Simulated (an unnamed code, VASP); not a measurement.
Two plane-wave programs on CoSi2

```xyz
3
Lattice="0.0000 2.6780 2.6780 2.6780 0.0000 2.6780 2.6780 2.6780 0.0000" Properties=species:S:1:pos:R:3 pbc="T T T"
Co    0.0000    0.0000    0.0000
Si    1.3390    1.3390    1.3390
Si    4.0170    4.0170    4.1170
```

Alike in both runs: task single point; functional PBE; k mesh 12 × 12 × 12; occupations gaussian, width 0.05 eV; collinear spin.

|  | VASP | unnamed code |
| --- | --- | --- |
| version | VASP 6.6.1 | unnamed code |
| potentials or method | VASP PAW PBE potentials, release 64 (Co, Si) | scalar-relativistic, plane waves, PAW |
| plane-wave cutoff (eV) | 600 | 500 |
| valence electrons in the cell | 17 | 25 |

```csv
,VASP,unnamed code,unnamed code less VASP
gap on the k mesh at the Fermi level (eV),none,none,-
pressure (GPa),0.7,1.0,+0.28
"traceless stress, the component that is largest in VASP (GPa)",3.64,3.63,-0.011
rms of the force components (eV/Å),0.360,0.360,+0.0003
```

Atom by atom the forces differ by 0.002 eV/Å (rms over components). A gap of «none» marks a metal or a gap that the smearing closes. VASP's potentials hold 17 valence electrons a cell and the unnamed code's 25, so a difference there can come from the potentials and not from the codes. The unnamed code's warnings: no starting moments.

Run times:

|  | VASP | unnamed code |
| --- | --- | --- |
| wall time | not given | 62 s |
| run on | 1 core | 2 threads |
| processor | virtual AMD Turin | Arm Neoverse V1 |
| launch command | `mpirun -np 1 vasp_std > vasp.out` | `dft run input.yaml --threads 2 --pin off --max-ram 4096MiB --backend cpu --events-out ev --progress --plain --runs-dir out` |

Each time is that of a single run on a shared host, so it is rough. A time includes anything else that the run computed. The unnamed code was a development build.
